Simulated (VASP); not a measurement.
Here is a VASP 6.6.1 calculation.

File INCAR:

```
PREC = Accurate ; ENCUT = 520
EDIFF = 1E-6 ; ISMEAR = 0
SIGMA = 0.1 ; LREAL = False
LASPH = True ; NELM = 150
ALGO = Fast ; ISIF = 2
LWAVE = False ; LCHARG = False
ISPIN = 2 ; MAGMOM = 0.34 0.34 0.34 2.78
LORBIT = 11 ; NUPDOWN = 4.0
LMAXMIX = 4 ; GGA = PS
NBANDS = 39
```

The input KPOINTS:

```
regular mesh
0
Gamma
  12 12 12
```

File POSCAR:

```
CrMo3
1.0
    3.8784800205      0.0000000000      0.0000000000
    0.0000000000      3.8784800205      0.0000000000
    0.0000000000      0.0000000000      3.8784800205
Mo Cr
3 1
Direct
    0.0000000000      0.5000000000      0.5000000000
    0.5000000000      0.0000000000      0.5000000000
    0.5000000000      0.5000000000      0.0000000000
    0.0000000000      0.0000000000      0.0000000000
```

Potentials or basis: VASP PAW PBE potentials, release 64 (Mo_sv, Cr_pv).

The run is started by

```console
$ cat potpaw_PBE.64/Mo_sv/POTCAR potpaw_PBE.64/Cr_pv/POTCAR > POTCAR
$ mpirun -np 1 vasp_std > vasp.out
```

Question: What does it give for the pressure?

Answer: 7.0 GPa.

Caveat: the cell stands under pressure; the PAW data sets were made with another functional, which shifts forces and pressure a little; the total moment is fixed, so each spin has its own Fermi level and the state may be an excited one.

Cost: the PBEsol single point behind this (4 atoms in its input) took 6.9 min of wall time on one MPI rank of Intel Xeon Platinum 8259CL (Skylake/Cascade Lake). The host was shared, so the time is rough.
